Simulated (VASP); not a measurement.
MoSeS, 3 atoms in the cell. The cell holds a slab with vacuum, 3 atoms: a = 3.223 Å, b = 3.223 Å, c = 26.380 Å, α = 90.00°, β = 90.00°, γ = 120.00°. 

| Property | Result |
| --- | --- |
| Program | VASP 6.6.1 |
| Task | single point |
| Functional | PBEsol |
| Potentials or basis | VASP PAW PBE potentials, release 64 (S, Mo_sv, Se) |
| Cutoff | 400 eV |
| k mesh | 12 × 12 × 1 |
| Occupations | gaussian, width 0.04 eV |
| Spin | no spin polarisation |
| Dipole correction | yes |
| Further INCAR settings | ALGO = Normal; EDIFF = 1e-06; NBANDS = 20; NELMDL = -8 |

Potentials or basis: VASP PAW PBE potentials, release 64 (S, Mo_sv, Se).

Run with:

```bash
$ cat potpaw_PBE.64/S/POTCAR potpaw_PBE.64/Mo_sv/POTCAR potpaw_PBE.64/Se/POTCAR > POTCAR
$ mpirun -np 1 vasp_std > vasp.out
```

Hardware: 1 thread of Intel Xeon 8481C, with other jobs on the host.

Question: Estimate the wall time of this run.

Answer: Wall time 110 s on 1 thread of Intel Xeon 8481C, on a shared host, peak memory 0.32 GiB. Counts: scf iterations 27, k points 19.
